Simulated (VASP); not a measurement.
Here is a VASP 6.6.1 calculation.

File INCAR:

```
SYSTEM = Hf2Zr5B
  ALGO = Normal
  EDIFF = 1E-6
  ENCUT = 500
  GGA = PE
  GGA_COMPAT = .FALSE.
  ISIF = 2
  ISMEAR = 0
  LASPH = .TRUE.
  LCHARG = .TRUE.
  LELF = .TRUE.
  LREAL = .FALSE.
  LVHAR = .TRUE.
  LWAVE = .FALSE.
  NBANDS = 52
  NELM = 120
  PREC = Accurate
  SIGMA = 0.2
```

The input KPOINTS:

```
k-points
0
G
  3 3 3
  0 0 0
```

Contents of POSCAR:

```
Hf2Zr5B
1.0
    5.6446048374      0.0000000000      0.0000000000
    0.0000000000      5.6446048374      0.0000000000
    0.0000000000      0.0000000000      5.6519581710
Zr Hf B
5 2 1
Direct
    0.0000000000      0.5000000000      0.5000000000
    0.5000000000      0.0000000000      0.5000000000
    0.5000000000      0.5000000000      0.5000000000
    0.0000000000      0.0000000000      0.5000000000
    0.0000000000      0.0000000000      0.0000000000
    0.0000000000      0.5000000000      0.0000000000
    0.5000000000      0.0000000000      0.0000000000
    0.5000000000      0.5000000000      0.0000000000
```

Potentials or basis: VASP PAW PBE potentials, release 64 (Zr_sv, Hf_pv, B).

Run with:

```bash
$ cat potpaw_PBE.64/Zr_sv/POTCAR potpaw_PBE.64/Hf_pv/POTCAR potpaw_PBE.64/B/POTCAR > POTCAR
$ mpirun -np 1 vasp_std > vasp.out
```

What does it give for the pressure?

-0.4 GPa.

What does it give for the band gap on the k mesh?

Zero (an odd number of electrons rules out a gap without spin polarisation).

Caveat: the k points lie up to 0.37 Å⁻¹ apart, too coarse for converged energies and pressures of a metal; spin-orbit coupling is left out, which moves the levels of the heavy elements.

Timing: the PBE single point behind this (8 atoms in its input) took 1.7 min on one MPI rank of Intel Xeon 8481C. The host was shared, so the time is rough.
